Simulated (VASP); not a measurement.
# MgS (R-3m) in VASP: a series of runs

Runs on MgS. Level: LDA. Tasks: single point.

All numbers are computed with VASP 6.6.1; they aren't measurements. Logs are shortened: lines on timing, memory, paths and dates and some standing lists are left out, and cuts for length are marked.

## Step 1: The cell of the first run

Symmetry: R-3m, No. 166, trigonal system. Conventional cell: a = 3.636 Å, b = 3.636 Å, c = 8.797 Å, α = 90.00°, β = 90.00°, γ = 120.00°. Mg (site symmetry -3m) has 6 S at 2.56 Å within 3.4 Å. Within 3.4 Å of S (site symmetry -3m) lie 6 Mg at 2.56 Å.

## Step 2: Single point, LDA (strained cell)

INCAR reads:

```
SYSTEM = MgS
  ALGO = Normal
  EDIFF = 1E-6
  ENCUT = 600
  GGA = CA
  GGA_COMPAT = .False.
  ISIF = 2
  ISMEAR = 0
  LASPH = .True.
  LCHARG = .True.
  LELF = .True.
  LREAL = .False.
  LVHAR = .True.
  LWAVE = .False.
  NBANDS = 11
  NELM = 120
  PREC = Accurate
  SIGMA = 0.02
```

KPOINTS reads:

```
k-points
0
Gamma
  6 6 6
  0 0 0
```

POSCAR reads:

```
MgS
1.0
   -0.0207984959      2.5499360604      2.5499360604
    2.5499360604     -0.0207984959      2.5499360604
    2.5499360604      2.5499360604     -0.0207984959
Mg S
1 1
Direct
    0.0000000000      0.0000000000      0.0000000000
    0.5000000000      0.5000000000      0.5000000000
```

Potentials or basis: VASP PAW LDA potentials, release 64 (Mg, S).

Launch:

```bash
$ cat potpaw_LDA.64/Mg/POTCAR potpaw_LDA.64/S/POTCAR > POTCAR
$ mpirun -np 1 vasp_std > vasp.out
```

OUTCAR:

```text
SYSTEM = MgS
   EDIFF = 1E-6
   ENCUT = 600
   GGA = CA
   ISIF = 2
   ISMEAR = 0
   LASPH = .True.
   LREAL = .False.
   NELM = 120
   PREC = Accurate

 ion  position               nearest neighbor table
   1  0.000  0.000  0.000-   2 2.56   2 2.56   2 2.56   2 2.56   2 2.56   2 2.56
   2  0.500  0.500  0.500-   1 2.56   1 2.56   1 2.56   1 2.56   1 2.56   1 2.56

  LATTYP: Found a trigonal (rhomboedric) cell.
 ALAT       =     3.6062141370
 COS(alpha) =     0.4918271624

  Lattice vectors:

 A1 = (  -0.0207984959,   2.5499360604,   2.5499360604)
 A2 = (   2.5499360604,  -0.0207984959,   2.5499360604)
 A3 = (   2.5499360604,   2.5499360604,  -0.0207984959)

Analysis of symmetry for initial positions (statically):
=====================================================================
 Subroutine PRICEL returns:
 Original cell was already a primitive cell.

 Routine SETGRP: Setting up the symmetry group for a
 trigonal (rhombohedral) supercell.

 Subroutine GETGRP returns: Found 12 space group operations
 (whereof 12 operations were pure point group operations)
 out of a pool of 12 trial point group operations.

The static configuration has the point symmetry D_3d.

Analysis of symmetry for dynamics (positions and initial velocities):
=====================================================================
 Subroutine PRICEL returns:
 Original cell was already a primitive cell.

 Routine SETGRP: Setting up the symmetry group for a
 trigonal (rhombohedral) supercell.

 Subroutine GETGRP returns: Found 12 space group operations
 (whereof 12 operations were pure point group operations)
 out of a pool of 12 trial point group operations.

The dynamic configuration has the point symmetry D_3d.

 Subroutine INISYM returns: Found 12 space group operations
 (whereof 12 operations are pure point group operations),
 and found     1 'primitive' translations

----------------------------------------------------------------------------------------

                                     Primitive cell

  volume of cell :      33.5660

  direct lattice vectors                    reciprocal lattice vectors
    -0.020798496  2.549936060  2.549936060    -0.193700485  0.195293391  0.195293391
     2.549936060 -0.020798496  2.549936060     0.195293391 -0.193700485  0.195293391
     2.549936060  2.549936060 -0.020798496     0.195293391  0.195293391 -0.193700485

  length of vectors
     3.606214137  3.606214137  3.606214137     0.337340918  0.337340918  0.337340918

  position of ions in fractional coordinates (direct lattice)
     0.000000000  0.000000000  0.000000000
[... 89 lines left out ...]
   NELECT =       8.0000    total number of electrons
   NUPDOWN=      -1.0000    fix difference up-down
   EMIN   =  10.00;   EMAX   =-10.00  energy-range for DOS
   EFERMI =   0.00;   METHOD = LEGACY
   ISMEAR =     0;   SIGMA  =   0.02  broadening in eV -4-tet -1-fermi 0-gaus
   EFERMI_NEDOS =   21; number of points for ismear=-14 and -15
   IALGO  =     38    algorithm
   IMIX   =      4    mixing-type and parameters
     AMIX     =   0.40;   BMIX     =  1.00
     AMIX_MAG =   1.60;   BMIX_MAG =  1.00
  volume/ion in A,a.u.               =      16.78       113.26
  Fermi-wavevector in a.u.,A,eV,Ry     =   1.015014  1.918097 14.017436  1.030252
  Thomas-Fermi vector in A             =   2.148275
   LORBIT       =      0    0 simple, 1 ext, 2 COOP (PROOUT), +10 PAW based schemes
   GGA     = CA    functional components
   LHFCALC =     F    Hartree Fock is set to
   AEXX    =    0.0000 exact exchange contribution
   IVDW    =     0    specifies the selected vdW correction
   LEPSILON=     F    determine dielectric tensor
   LRPA    =     F    only Hartree local field effects (RPA)
 non-spin polarized calculation
 Gauss-broadening in eV      SIGMA  =   0.02
  energy-cutoff  :      600.00
  volume of cell :       33.57
 maximum number of plane-waves:      1134
 NGX is ok and might be reduce to    30

 number of electron       8.0000001 magnetization

 Free energy of the ion-electron system (eV)
  ---------------------------------------------------
  ext. energy  EPLUGINS =         0.00000000
  ---------------------------------------------------
  free energy    TOTEN  =        -9.58825639 eV

  energy without entropy =       -9.58825639  energy(sigma->0) =       -9.58825639

 E-fermi :   4.2276     XC(G=0): -10.1866

 val. band max:        4.1049671451   @ k =   0.0000   0.0000   0.0000
 cond. band min:       6.6816760270   @ k =   0.5000   0.5000  -0.0000
 fundamental gap:      2.5767088820
 Fermi energy:         4.2275898408

 k-point     1 :       0.0000    0.0000    0.0000
  band No.  band energies     occupation
      1      -8.8972      2.00000
      2       3.9895      2.00000
      3       3.9895      2.00000
      4       4.1050      2.00000
      5       7.9033      0.00000
      6      11.7570      0.00000
      7      11.7570      0.00000
      8      11.9751      0.00000
      9      14.3416      0.00000
     10      14.3416      0.00000
     11      16.4838      0.00000
[... 309 lines left out ...]
 k-point    24 :      -0.3333    0.5000    0.1667
  band No.  band energies     occupation
      1      -6.9757      2.00000
      2      -0.0185      2.00000
      3       1.2248      2.00000
      4       1.6329      2.00000
      5       8.4005      0.00000
      6      10.0923      0.00000
      7      13.2082      0.00000
      8      13.9167      0.00000
      9      18.0334      0.00000
     10      19.2713      0.00000
     11      19.7101      0.00000

 [... further k-points ...]

------------------------ aborting loop because EDIFF is reached ----------------------------------------

  FORCE on cell =-STRESS in cart. coord.  units (eV):
  Direction    XX          YY          ZZ          XY          YZ          ZX
  --------------------------------------------------------------------------------------
  -------------------------------------------------------------------------------------
  Total       -0.0244042     -0.0244042     -0.0244042      0.0964864      0.0964864      0.0964864
  in kB       -1.1648689     -1.1648689     -1.1648689      4.6055117      4.6055117      4.6055117
  external PRESSURE =      -1.1648689 kB  Pullay stress =       0.0000000 kB

 VOLUME and BASIS-vectors are now :
 -----------------------------------------------------------------------------
  energy-cutoff  :      600.00
  volume of cell :       33.57
      direct lattice vectors                 reciprocal lattice vectors
    -0.020798496  2.549936060  2.549936060    -0.193700485  0.195293391  0.195293391
     2.549936060 -0.020798496  2.549936060     0.195293391 -0.193700485  0.195293391
     2.549936060  2.549936060 -0.020798496     0.195293391  0.195293391 -0.193700485

 POSITION                                       TOTAL-FORCE (eV/Angst)
 -----------------------------------------------------------------------------------
      0.00000      0.00000      0.00000         0.000000     -0.000000      0.000000
      2.53954      2.53954      2.53954        -0.000000      0.000000     -0.000000
 -----------------------------------------------------------------------------------
    total drift:                               -0.000000     -0.000000      0.000000

  FREE ENERGIE OF THE ION-ELECTRON SYSTEM (eV)
  ---------------------------------------------------
  free  energy   TOTEN  =        -9.5882563893 eV

  energy  without entropy=       -9.5882563893  energy(sigma->0) =       -9.58825639
```

It took 10 s on 1 thread of Intel Xeon 8481C, shared host; peak memory 0.15 GiB.

What came out:

| Property | Result |
| --- | --- |
| Free energy | -9.5883 eV |
| Pressure | -0.1 GPa |
| Band gap on the k mesh | 2.58 eV (least direct gap 3.80 eV) |

Caveat: the cell differs from its parent crystal (strained cell).

## Step 3: Single point, LDA (strained cell)

INCAR reads:

```
SYSTEM = MgS
PREC = Accurate
ENCUT = 600
EDIFF = 1E-6
ISMEAR = 0
SIGMA = 0.02
LREAL = .FALSE.
LASPH = .TRUE.
NELM = 120
ALGO = Normal
ISIF = 2
LWAVE = .FALSE.
LCHARG = .FALSE.
NBANDS = 11
GGA_COMPAT = .FALSE.
```

KPOINTS reads:

```
regular mesh
0
G
  6 6 6
  0 0 0
```

POSCAR reads:

```
MgS
1.0
   -0.0209550714      2.5500143482      2.5500143482
    2.5500143482     -0.0209550714      2.5500143482
    2.5500143482      2.5500143482     -0.0209550714
Mg S
1 1
Direct
    0.0000000000      0.0000000000      0.0000000000
    0.5000000000      0.5000000000      0.5000000000
```

Potentials or basis: VASP PAW LDA potentials, release 64 (Mg, S).

Launch:

```bash
$ cat potpaw_LDA.64/Mg/POTCAR potpaw_LDA.64/S/POTCAR > POTCAR
$ mpirun -np 1 vasp_std > vasp.out
```

It used 18 s of CPU time on 1 thread of Intel Xeon 8481C (shared host).

It converged, with:

| Item | Value |
| --- | --- |
| Free energy | -9.5882 eV |
| Pressure | -0.1 GPa |
| Band gap on the k mesh | 2.58 eV (least direct gap 3.80 eV) |

Stress tensor (GPa, compression positive):
```
-0.13  0.46  0.46
 0.46 -0.13  0.46
 0.46  0.46 -0.13
```

Levels at points of the mesh, in eV from the valence-band top:
| k point | band 1 | band 2 | band 3 | band 4 | band 5 | band 6 | band 7 | band 8 | band 9 |
| --- | --- | --- | --- | --- | --- | --- | --- | --- | --- |
| (0.00, 0.00, 0.00) | -13.00 | -0.12 | -0.12 | 0.00 | 3.80 | 7.65 | 7.65 | 7.87 | 10.24 |
| (0.50, 0.00, 0.00) | -11.55 | -5.26 | -0.74 | -0.68 | 4.39 | 6.69 | 6.81 | 10.29 | 12.12 |
| (0.50, 0.50, 0.00) | -11.12 | -4.59 | -1.95 | -1.84 | 2.58 | 4.02 | 12.18 | 12.81 | 13.49 |
| (0.50, 0.50, 0.50) | -11.50 | -5.21 | -0.79 | -0.79 | 4.28 | 6.62 | 6.62 | 10.24 | 12.19 |

Caveat: the cell differs from its parent crystal (strained cell). A k mesh can miss the band edges.
